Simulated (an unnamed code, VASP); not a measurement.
## Two plane-wave programs on Al2O3

The input INCAR:

```
PREC = Accurate
ENCUT = 600
EDIFF = 1E-6
ISMEAR = 0
SIGMA = 0.05
LREAL = False
LASPH = True
NELM = 120
ALGO = Normal
ISIF = 2
LWAVE = False
LCHARG = False
GGA = PE
IVDW = 12
NBANDS = 20
GGA_COMPAT = False
```

Contents of KPOINTS:

```
regular mesh
0
Gamma
  9 9 4
```

Contents of POSCAR:

```
Al2O3
1.0
    2.8672039189      0.0000000000      0.0000000000
   -1.4336019595      2.4830714316      0.0000000000
    0.0000000000      0.0000000000      7.2962596973
Al O
2 3
Direct
    0.0000000000      0.0000000000      0.1907358529
    0.0000000000      0.0000000000      0.8092641471
    0.3333333333      0.6666666667      0.2909453217
    0.6666666667      0.3333333333      0.0000000000
    0.3333333333      0.6666666667      0.7090546783
```

Input for the unnamed code:

```yaml
crystal:
  lattice:
    - [2.8672039189, 0.0, 0.0]
    - [-1.4336019595, 2.4830714316, 0.0]
    - [0.0, 0.0, 7.2962596973]
  atoms:
    - { symbol: Al, position: [0.0, 0.0, 0.1907358529] }
    - { symbol: Al, position: [0.0, 0.0, 0.8092641471] }
    - { symbol: O, position: [0.3333333333, 0.6666666667, 0.2909453217] }
    - { symbol: O, position: [0.6666666667, 0.3333333333, 0.0] }
    - { symbol: O, position: [0.3333333333, 0.6666666667, 0.7090546783] }
basis:
  ecutwfc: 520.0
  xc_grid: 4
kpoints:
  mp_grid: { grid: [9, 9, 4] }
hamiltonian:
  xc: pbe
  pseudopotentials: { kind: paw, paw: { folder: soft_1 } }
  dispersion: d3bj
scf:
  occupations: { method: gaussian, width: 0.025 }
  mixing: { preconditioner: kerker }
output:
  forces: true
  eigenvalues: true
  stress: true
```

Alike in both runs: task single point; functional PBE; dispersion D3(BJ); k mesh 9 × 9 × 4; no spin polarisation.

```csv
,VASP,unnamed code
version,VASP 6.6.1,unnamed code
potentials or method,"VASP PAW PBE potentials, release 64 (Al, O)","scalar-relativistic, plane waves, PAW"
plane-wave cutoff (eV),600,520
occupations,"gaussian, width 0.05 eV","gaussian, width 0.025 eV"
valence electrons in the cell,24,24
```

|  | VASP | unnamed code | unnamed code less VASP |
| --- | --- | --- | --- |
| gap on the k mesh at the Fermi level (eV) | 4.31 | 4.34 | +0.027 |
| pressure (GPa) | -3.7 | -3.5 | +0.21 |
| traceless stress, the component that is largest in VASP (GPa) | -0.81 | -0.55 | +0.259 |
| rms of the force components (eV/Å) | 0.454 | 0.437 | -0.0167 |

Atom by atom the forces differ by 0.017 eV/Å (rms over components).

Cost of the runs:

- unnamed code: 11 s of wall time on 1 thread of an Arm Neoverse N1, started by `dft run input.yaml --threads 1 --pin off --max-ram 2048MiB --backend cpu --events-out ev --progress --plain --runs-dir out`.

Each run was timed once on a host shared with other jobs, which can slow it. A time includes anything else that the run computed. The unnamed code was a development build.
